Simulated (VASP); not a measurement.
Runs of VASP 6.6.1 on LiH. Symmetry: Fm-3m, No. 225, cubic system. Conventional cell: a = 3.997 Å, b = 3.997 Å, c = 3.997 Å, α = 90.00°, β = 90.00°, γ = 90.00°. Li (site symmetry m-3m) has 6 H at 2.00 Å within 2.6 Å. H (site symmetry m-3m) has 6 Li at 2.00 Å within 2.6 Å. 

```csv
level,k mesh,cutoff (eV),grid for exact exchange (PRECFOCK),share of exact exchange,screening parameter,gap on the mesh (eV),pressure (GPa)
PBEsol,4 × 4 × 4,750,-,-,-,2.73,(a)
PBEsol,6 × 6 × 6,750,-,-,-,2.74,-0.5
r2SCAN,8 × 8 × 8,830,-,-,-,3.57,0.2
HSE06,6 × 6 × 6,650,Normal,0.25,0.2079 1/Å,(b),-0.5
```

Alike in all rows: task single point; potentials or basis VASP PAW PBE potentials, release 64 (Li_sv, H); no spin polarisation; cell as given; smearing gaussian 0.01 eV.

**Question.** Fill in the values left out.

**Answer.** (a) -0.1; (b) 3.97.

Caveats: some runs use coarse meshes; the PAW data sets were made with another functional, which shifts forces and pressure a little.

A k mesh can miss the band edges.

Wall-clock times with 2 atoms in the input: PBEsol single point (2 runs), 2.5 to 3.7 s each; r2SCAN single point, 34 s; HSE06 single point, 72 s. They ran on one MPI rank of AMD EPYC 7R13 (Zen 3). Each time covers all that its run computed. The hosts were shared, so the times are rough.
